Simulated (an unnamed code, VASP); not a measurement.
# In2PN in VASP and in the unnamed code

The input POSCAR:

```
In2PN
1.0
    3.8621736918      0.0000000000      0.0000000000
    0.0000000000      3.8621736918      0.0000000000
    0.0000000000      0.0000000000      5.4270904366
N In P
1 2 1
Direct
    0.0000000000      0.0000000000      0.0000000000
    0.0000000000      0.5000000000      0.7917517669
    0.5000000000      0.0000000000      0.2082482331
    0.5000000000      0.5000000000      0.5000000000
```

File INCAR.step1:

```
PREC     = Accurate       # precision mode
ENCUT    = 660            # plane-wave cutoff, eV
ISMEAR   = -1             # smearing method
SIGMA    = 0.02           # smearing width, eV
LREAL    = False          # projectors in reciprocal space
LASPH    = True           # aspherical terms in the spheres
NELM     = 120            # most SCF steps
NBANDS   = 26             # bands
GGA      = PE             # functional
ALGO     = Normal         # electronic algorithm
EDIFF    = 1E-5           # SCF threshold, eV
LWAVE    = True           # write WAVECAR
LCHARG   = False          # write CHGCAR
GGA_COMPAT= False
```

INCAR.step2

```
PREC     = Accurate       # precision mode
ENCUT    = 660            # plane-wave cutoff, eV
EDIFF    = 1E-6           # SCF threshold, eV
ISMEAR   = -1             # smearing method
SIGMA    = 0.02           # smearing width, eV
LREAL    = False          # projectors in reciprocal space
LASPH    = True           # aspherical terms in the spheres
NELM     = 120            # most SCF steps
ALGO     = Normal         # electronic algorithm
ISIF     = 2              # what is computed and relaxed
LWAVE    = False          # write WAVECAR
LCHARG   = True           # write CHGCAR
METAGGA  = R2SCAN         # meta-GGA
LMIXTAU  = True         
LUSE_VDW = True         
IVDW_NL  = 2            
BPARAM   = 11.95        
CPARAM   = 0.0093       
LELF     = True           # ELF
LVHAR    = True         
NBANDS   = 26             # bands
ISTART   = 1            
GGA_COMPAT= False
```

File KPOINTS:

```
regular mesh
0
Gamma
  4 4 4
```

Input for the unnamed code:

```yaml
crystal:
  lattice:
    - [3.8621736918, 0.0, 0.0]
    - [0.0, 3.8621736918, 0.0]
    - [0.0, 0.0, 5.4270904366]
  atoms:
    - { symbol: "N", position: [0.0, 0.0, 0.0] }
    - { symbol: In, position: [0.0, 0.5, 0.7917517669] }
    - { symbol: P, position: [0.5, 0.5, 0.5] }
    - { symbol: In, position: [0.5, 0.0, 0.2082482331] }
kpoints:
  mp_grid: { grid: [4, 4, 4] }
hamiltonian:
  xc: r2scan
  dispersion: rvv10
scf:
  occupations: { method: fermi_dirac, width: 0.02 }
  n_extra_bands: 5
output:
  forces: true
  stress: true
  eigenvalues: true
```

Alike in both runs: task single point; functional r2SCAN; dispersion rVV10; k mesh 4 × 4 × 4; occupations fermi-dirac, width 0.02 eV; no spin polarisation.

|  | VASP | unnamed code |
| --- | --- | --- |
| version | VASP 6.6.1 | unnamed code |
| potentials or method | VASP PAW PBE potentials, release 64 (N, In_d, P) | plane waves |
| plane-wave cutoff (eV) | 660 | 500 |
| valence electrons in the cell | 36 | 36 |

```tsv
	VASP	unnamed code	unnamed code less VASP
pressure (GPa)	-0.6	-0.9	-0.29
rms of the force components (eV/Å)	0.003	0.021	+0.0183
```

VASP's potentials were made for PBE, not for r2SCAN.

The k mesh is coarse, so the values compare programs but aren't converged.

Cost of the runs:

|  | VASP | unnamed code |
| --- | --- | --- |
| wall time | not given | 7.2 s |
| run on | 1 core | 4 threads |
| processor | Intel Xeon 8259CL | Arm Neoverse N1 |
| launch command | `mpirun -np 1 vasp_std > vasp.out` | `dft run input.yaml --threads 4 --pin off --max-ram 3686MiB --backend cpu --events-out ev --progress --plain --runs-dir out` |

Each time is that of a single run on a host shared with other jobs, which can slow it. A time includes anything else that the run computed. The unnamed code was a development build.
